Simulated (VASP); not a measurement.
# CoSn (P2/m) in VASP: single point with PBE

Aim: the single point of CoSn with PBE.

Everything below comes from runs of VASP 6.6.1. Logs are shortened: lines on timing, memory, paths and dates and some standing lists are left out, and cuts for length are marked.

### Step 1. The cell of the first run

Symmetry: P2/m, No. 10, monoclinic system. Conventional cell: a = 5.057 Å, b = 3.111 Å, c = 7.571 Å, α = 90.00°, β = 104.50°, γ = 90.00°. Within 4.1 Å of Co (site symmetry m) lie 8 Sn at 2.94 to 2.99 Å and 6 Co at 2.99 to 4.07 Å. Within 4.1 Å of Co (site symmetry 2/m) lie 8 Sn at 2.97 to 3.02 Å and 6 Co at 3.07 to 4.06 Å. Within 4.1 Å of Sn (site symmetry m) lie 6 Sn at 2.93 to 4.08 Å and 8 Co at 2.94 to 3.02 Å. Sn (site symmetry 2/m) has 8 Co at 2.97 to 2.99 Å and 4 Sn at 3.09 to 3.11 Å within 3.9 Å.

### Step 2. Single point, PBE

File POSCAR:

```
CoSn
1.0
    5.0574090000      0.0000000000      0.0000000000
    0.0000000000      3.1107470000      0.0000000000
   -1.8957360000      0.0000000000      7.3302700000
Co Sn
3 3
Direct
    0.2630000000      0.5000000000      0.3360000000
    0.7370000000      0.5000000000      0.6640000000
    0.5000000000      0.5000000000      0.0000000000
    0.2340000000      0.0000000000      0.6600000000
    0.7660000000      0.0000000000      0.3400000000
    0.0000000000      0.0000000000      0.0000000000
```

File INCAR.step1:

```
SYSTEM = CoSn
PREC = Accurate
ENCUT = 520
EDIFF = 1E-6
ISMEAR = 0
SIGMA = 0.0214
LREAL = .FALSE.
LASPH = .TRUE.
NELM = 80
ALGO = Normal
ISIF = 2
LWAVE = .FALSE.
LCHARG = .TRUE.
LMAXMIX = 4
GGA = PE
NBANDS = 44
```

File KPOINTS.step1:

```
Automatic mesh
0
G
  5 8 4
  0 0 0
```

File INCAR.step2:

```
SYSTEM = CoSn
PREC = Accurate
ENCUT = 520
EDIFF = 1E-6
ISMEAR = -5
SIGMA = 0.0214
LREAL = .FALSE.
LASPH = .TRUE.
NELM = 80
ALGO = Normal
ISIF = 2
LWAVE = .FALSE.
LCHARG = .FALSE.
LMAXMIX = 4
GGA = PE
LORBIT = 11
NBANDS = 44
NEDOS = 2001
ICHARG = 11
```

File KPOINTS.step2:

```
Automatic mesh
0
G
  8 12 6
  0 0 0
```

Potentials or basis: VASP PAW PBE potentials, release 64 (Co, Sn_d).

Run with:

```bash
$ cat potpaw_PBE.64/Co/POTCAR potpaw_PBE.64/Sn_d/POTCAR > POTCAR
$ cp INCAR.step1 INCAR
$ cp KPOINTS.step1 KPOINTS
$ mpirun -np 1 vasp_std > vasp.out
$ cp INCAR.step2 INCAR
$ cp KPOINTS.step2 KPOINTS
$ mpirun -np 1 vasp_std > vasp.out
```

OUTCAR:

```text
SYSTEM = CoSn
   PREC = Accurate
   ENCUT = 520
   EDIFF = 1E-6
   ISMEAR = -5
   LREAL = .FALSE.
   LASPH = .TRUE.
   NELM = 80
   ISIF = 2
   GGA = PE
   LORBIT = 11
   ICHARG = 11

 ion  position               nearest neighbor table
   1  0.263  0.500  0.336-   4 2.94   4 2.94   5 2.96   5 2.96   5 2.98   5 2.98   2 2.99   6 2.99
                             6 2.99   3 3.07
   2  0.737  0.500  0.664-   5 2.94   5 2.94   4 2.96   4 2.96   4 2.98   4 2.98   1 2.99   6 2.99
                             6 2.99   3 3.07
   3  0.500  0.500  0.000-   6 2.97   6 2.97   6 2.97   6 2.97   5 3.02   5 3.02   4 3.02   4 3.02
                             1 3.07   2 3.07
   4  0.234  0.000  0.660-   5 2.93   1 2.94   1 2.94   2 2.96   2 2.96   2 2.98   2 2.98   3 3.02
                             3 3.02   6 3.09
   5  0.766  0.000  0.340-   4 2.93   2 2.94   2 2.94   1 2.96   1 2.96   1 2.98   1 2.98   3 3.02
                             3 3.02   6 3.09
   6  0.000  0.000  0.000-   3 2.97   3 2.97   3 2.97   3 2.97   2 2.99   2 2.99   1 2.99   1 2.99
                             5 3.09   4 3.09

  LATTYP: Found a simple monoclinic cell.
 ALAT       =     5.0574090000
 B/A-ratio  =     0.6150870930
 C/A-ratio  =     1.4970982159
 COS(beta)  =    -0.2503799149

  Lattice vectors:

 A1 = (   5.0574090000,   0.0000000000,   0.0000000000)
 A2 = (   0.0000000000,   3.1107470000,   0.0000000000)
 A3 = (  -1.8957360000,   0.0000000000,   7.3302700000)

Analysis of symmetry for initial positions (statically):
=====================================================================
 Subroutine PRICEL returns:
 Original cell was already a primitive cell.

 Routine SETGRP: Setting up the symmetry group for a
 simple monoclinic supercell.

 Subroutine GETGRP returns: Found  4 space group operations
 (whereof  4 operations were pure point group operations)
 out of a pool of  4 trial point group operations.

The static configuration has the point symmetry C_2h.

Analysis of symmetry for dynamics (positions and initial velocities):
=====================================================================
 Subroutine PRICEL returns:
 Original cell was already a primitive cell.

 Routine SETGRP: Setting up the symmetry group for a
 simple monoclinic supercell.

 Subroutine GETGRP returns: Found  4 space group operations
 (whereof  4 operations were pure point group operations)
 out of a pool of  4 trial point group operations.

The dynamic configuration has the point symmetry C_2h.

 Subroutine INISYM returns: Found  4 space group operations
 (whereof  4 operations are pure point group operations),
 and found     1 'primitive' translations

----------------------------------------------------------------------------------------

                                     Primitive cell

  volume of cell :     115.3222

  direct lattice vectors                    reciprocal lattice vectors
     5.057409000  0.000000000  0.000000000     0.197729707  0.000000000  0.051136360
     0.000000000  3.110747000  0.000000000     0.000000000  0.321466194  0.000000000
    -1.895736000  0.000000000  7.330270000     0.000000000  0.000000000  0.136420623

  length of vectors
     5.057409000  3.110747000  7.571437991     0.204235071  0.321466194  0.136420623

  position of ions in fractional coordinates (direct lattice)
     0.263000000  0.500000000  0.336000000
     0.737000000  0.500000000  0.664000000
     0.500000000  0.500000000  0.000000000
     0.234000000  0.000000000  0.660000000
     0.766000000  0.000000000  0.340000000
     0.000000000  0.000000000  0.000000000

  ion indices of the primitive-cell ions
   primitive index   ion index
                 1           1
                 2           2
                 3           3
                 4           4
                 5           5
                 6           6

----------------------------------------------------------------------------------------

 KPOINTS: Automatic mesh

Automatic generation of k-mesh.
 Grid dimensions read from file:
 generate k-points for:    8   12    6

 Generating k-lattice:

  Cartesian coordinates                     Fractional coordinates (reciprocal lattice)
     0.024716213  0.000000000  0.006392045     0.125000000  0.000000000  0.000000000
     0.000000000  0.026788850  0.000000000     0.000000000  0.083333333  0.000000000
     0.000000000  0.000000000  0.022736770     0.000000000  0.000000000  0.166666667

  Length of vectors
     0.025529384  0.026788850  0.022736770

  Shift w.r.t. Gamma in fractional coordinates (k-lattice)
     0.000000000  0.000000000  0.000000000

 TETIRR: Found   1728 inequivalent tetrahedra from     3456

 Subroutine IBZKPT returns following result:
 ===========================================

 Found    182 irreducible k-points:

 Following reciprocal coordinates:
            Coordinates               Weight
  0.000000  0.000000  0.000000      1.000000
  0.125000  0.000000  0.000000      2.000000
  0.250000  0.000000  0.000000      2.000000
  0.375000  0.000000  0.000000      2.000000
  0.500000  0.000000  0.000000      1.000000
  0.000000  0.083333  0.000000      2.000000
[... 16 lines left out ...]
  0.250000  0.333333  0.000000      4.000000
  0.375000  0.333333  0.000000      4.000000
 [... further k-points ...]
   k-points           NKPTS =    182   k-points in BZ     NKDIM =    182   number of bands    NBANDS=     44
   number of dos      NEDOS =   2001   number of ions     NIONS =      6
   total plane-waves  NPLWV =  53760
   dimension x,y,z NGX =    40 NGY =   24 NGZ =   56
   dimension x,y,z NGXF=    80 NGYF=   48 NGZF=  112
   ions per type =               3   3
   NGX,Y,Z   is equivalent  to a cutoff of  13.15, 12.83, 12.30 a.u.
   NGXF,Y,Z  is equivalent  to a cutoff of  26.30, 25.65, 24.59 a.u.
 SYSTEM =  CoSn
   PREC   = accura    normal or accurate (medium, high low for compatibility)
   ISTART =      0    job   : 0-new  1-cont  2-samecut
   ICHARG =     11    charge: 1-file 2-atom 10-const
   ISPIN  =      1    spin polarized calculation?
   LNONCOLLINEAR =      F non collinear calculations
   LSORBIT =      F    spin-orbit coupling
   LASPH  =      T    aspherical Exc in radial PAW
   ENCUT  =  520.0 eV  38.22 Ry    6.18 a.u.   9.40  5.78 14.08*2*pi/ulx,y,z
   NELM   =     80;   NELMIN=  2; NELMDL=  0     # of ELM steps
   EDIFF  = 0.1E-05   stopping-criterion for ELM
   LREAL  =      F    real-space projection
   EDIFFG = 0.1E-04   stopping-criterion for IOM
   NSW    =      0    number of steps for IOM
   IBRION =     -1    ionic relax: 0-MD 1-quasi-New 2-CG
   NFREE  =      0    steps in history (QN), initial steepest desc. (CG)
   ISIF   =      2    stress and relaxation
   ISYM   =      2    0-nonsym 1-usesym 2-fastsym
   POTIM  = 0.5000    time-step for ionic-motion
   TEBEG  =    0.0;   TEEND  =   0.0 temperature during run
   PSTRESS=    0.0 pullay stress
   NELECT =      69.0000    total number of electrons
   NUPDOWN=      -1.0000    fix difference up-down
   EMIN   =  10.00;   EMAX   =-10.00  energy-range for DOS
   EFERMI =   0.00;   METHOD = LEGACY
   ISMEAR =    -5;   SIGMA  =   0.02  broadening in eV -4-tet -1-fermi 0-gaus
   EFERMI_NEDOS =   21; number of points for ismear=-14 and -15
   IALGO  =     38    algorithm
   IMIX   =      4    mixing-type and parameters
     AMIX     =   0.40;   BMIX     =  1.00
     AMIX_MAG =   1.60;   BMIX_MAG =  1.00
  volume/ion in A,a.u.               =      19.22       129.71
  Fermi-wavevector in a.u.,A,eV,Ry     =   1.379495  2.606868 25.891993  1.903008
  Thomas-Fermi vector in A             =   2.504460
   LORBIT       =     11    0 simple, 1 ext, 2 COOP (PROOUT), +10 PAW based schemes
   GGA     = PE    functional components
   LHFCALC =     F    Hartree Fock is set to
   AEXX    =    0.0000 exact exchange contribution
   IVDW    =     0    specifies the selected vdW correction
   LEPSILON=     F    determine dielectric tensor
   LRPA    =     F    only Hartree local field effects (RPA)
 non-spin polarized calculation
 Fermi weights with tetrahedron method with Bloechl corrections
  energy-cutoff  :      520.00
  volume of cell :      115.32
 maximum number of plane-waves:      3134
 NGX is ok and might be reduce to    40

 number of electron      68.9999987 magnetization

 Free energy of the ion-electron system (eV)
  ---------------------------------------------------
  ext. energy  EPLUGINS =         0.00000000
  ---------------------------------------------------
  free energy    TOTEN  =       -29.67073304 eV

  energy without entropy =      -29.67073304  energy(sigma->0) =      -29.67073304

 E-fermi :   8.4368     XC(G=0): -11.2752

 val. band max:        8.4929547063   @ k =   0.0000   0.2500   0.1667
 cond. band min:       8.3831607191   @ k =   0.0000   0.0833   0.1667
 fundamental gap:     -0.1097939872
 Fermi energy:         8.4368442491

 k-point     1 :       0.0000    0.0000    0.0000
  band No.  band energies     occupation
      1     -13.2989      2.00000
      2     -13.2469      2.00000
      3     -13.2057      2.00000
      4     -13.1260      2.00000
      5     -13.0894      2.00000
      6     -13.0555      2.00000
[... 36 lines left out ...]
     43      13.0322      0.00000
     44      15.0473      0.00000

 k-point     2 :       0.1250    0.0000    0.0000
  band No.  band energies     occupation
      1     -13.2986      2.00000
      2     -13.2466      2.00000
      3     -13.2062      2.00000
      4     -13.1242      2.00000
      5     -13.0884      2.00000
      6     -13.0555      2.00000
[... 1026 lines left out ...]
 k-point    24 :       0.3750    0.3333    0.0000
  band No.  band energies     occupation
      1     -13.1872      2.00000
      2     -13.1467      2.00000
      3     -13.1324      2.00000
      4     -13.1211      2.00000
      5     -13.0768      2.00000
      6     -13.0690      2.00000
[... 36 lines left out ...]
     43      12.7051      0.00000
     44      13.1831      0.00000

 [... further k-points ...]

------------------------ aborting loop because EDIFF is reached ----------------------------------------

  FORCE on cell =-STRESS in cart. coord.  units (eV):
  Direction    XX          YY          ZZ          XY          YZ          ZX
  --------------------------------------------------------------------------------------
  -------------------------------------------------------------------------------------
  Total      -11.9602966     -9.2509369     -9.0613756      0.0000000      0.0000000     -0.8449105
  in kB     -166.1650927   -128.5238014   -125.8902146      0.0000000      0.0000000    -11.7383901
  external PRESSURE =    -140.1930362 kB  Pullay stress =       0.0000000 kB

 VOLUME and BASIS-vectors are now :
 -----------------------------------------------------------------------------
  energy-cutoff  :      520.00
  volume of cell :      115.32
      direct lattice vectors                 reciprocal lattice vectors
     5.057409000  0.000000000  0.000000000     0.197729707  0.000000000  0.051136360
     0.000000000  3.110747000  0.000000000     0.000000000  0.321466194  0.000000000
    -1.895736000  0.000000000  7.330270000     0.000000000  0.000000000  0.136420623

 POSITION                                       TOTAL-FORCE (eV/Angst)
 -----------------------------------------------------------------------------------
      0.69313      1.55537      2.46297        -0.029451     -0.000000     -0.058559
      2.46854      1.55537      4.86730         0.029451     -0.000000      0.058559
      2.52870      1.55537      0.00000         0.000000     -0.000000      0.000000
     -0.06775      0.00000      4.83798         1.279845      0.000000      0.308821
      3.22943      0.00000      2.49229        -1.279845     -0.000000     -0.308821
      0.00000      0.00000      0.00000         0.000000     -0.000000      0.000000
 -----------------------------------------------------------------------------------
    total drift:                               -0.000000      0.000000     -0.000000

  FREE ENERGIE OF THE ION-ELECTRON SYSTEM (eV)
  ---------------------------------------------------
  free  energy   TOTEN  =       -29.6707330372 eV

  energy  without entropy=      -29.6707330372  energy(sigma->0) =      -29.67073304

 total charge

# of ion       s       p       d       tot
------------------------------------------
    1        0.303   0.229   7.386   7.918
    2        0.303   0.229   7.386   7.918
    3        0.299   0.214   7.383   7.896
    4        1.147   1.041  10.020  12.208
    5        1.147   1.041  10.020  12.208
    6        1.151   1.016  10.014  12.181
--------------------------------------------------
tot          4.350   3.770  52.210  60.330
```

Run time: 26 min. Hardware: 1 thread of AMD EPYC 7R43 (Zen 3), shared host; peak memory 0.69 GiB.

What came out:

| Item | Value |
| --- | --- |
| Valence electrons inside the program's atomic spheres | Co 7.92, 7.90 (each value once); Sn 12.21, 12.18 (each value once) |

Levels at points of the mesh, in eV from the Fermi level:
| k point | band 31 | band 32 | band 33 | band 34 | band 35 | band 36 | band 37 | band 38 | band 39 | band 40 |
| --- | --- | --- | --- | --- | --- | --- | --- | --- | --- | --- |
| (0.00, 0.00, 0.00) | -0.50 | -0.42 | -0.36 | -0.26 | -0.24 | -0.18 | 0.65 | 1.49 | 2.86 | 3.21 |
| (0.50, 0.00, 0.00) | -0.62 | -0.46 | -0.37 | -0.25 | -0.10 | 0.04 | 1.77 | 2.14 | 4.95 | 5.70 |
| (0.00, 0.50, 0.00) | -0.46 | -0.39 | -0.28 | 0.20 | 0.27 | 0.30 | 0.86 | 0.87 | 2.46 | 2.78 |
| (0.50, 0.50, 0.00) | -0.73 | -0.50 | -0.30 | -0.08 | 0.10 | 0.12 | 0.15 | 0.89 | 0.90 | 1.59 |
| (0.00, 0.00, 0.50) | -0.51 | -0.49 | -0.39 | -0.34 | -0.29 | -0.28 | 0.18 | 1.15 | 1.66 | 1.95 |
| (0.50, 0.00, 0.50) | -0.50 | -0.49 | -0.46 | -0.34 | -0.26 | 0.49 | 1.00 | 1.76 | 5.13 | 5.27 |
| (0.00, 0.50, 0.50) | -0.54 | -0.27 | -0.04 | 0.16 | 0.25 | 1.45 | 1.59 | 2.07 | 2.43 | 2.53 |
| (0.50, 0.50, 0.50) | -0.59 | -0.49 | -0.40 | -0.22 | 0.14 | 0.14 | 0.16 | 0.89 | 0.97 | 1.33 |

Caveat: spin-orbit coupling is left out, which moves the levels of the heavy elements; the run has no spin polarisation.
